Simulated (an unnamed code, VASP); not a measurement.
## One calculation of Ba, two programs

```xyz
1
Lattice="0.0000 3.1776 3.1776 3.1776 0.0000 3.1776 3.1776 3.1776 0.0000" Properties=species:S:1:pos:R:3 pbc="T T T"
Ba    0.0000    0.0000    0.0000
```

Alike in both runs: functional PBE; k mesh 9 × 9 × 9; occupations fermi-dirac, width 0.1 eV; no spin polarisation.

The unnamed code relaxed the structure, and its values are those at the end. VASP's run is a single point on that final structure, the one shown.

|  | VASP | unnamed code |
| --- | --- | --- |
| version | VASP 6.6.1 | unnamed code |
| potentials or method | VASP PAW PBE potentials, release 64 (Ba_sv) | plane waves (420 eV) with PAW, scalar-relativistic |
| plane-wave cutoff (eV) | 520 | 420 |
| valence electrons in the cell | 10 | 10 |

The unnamed code gave:

```
pressure (GPa) : 0.0
```

Task: Estimate VASP's values.

Result: Pressure (GPa): 0.1.

With one functional, cell and mesh, what is left measures potentials, basis and numerics.

Neither program's run includes spin-orbit coupling.
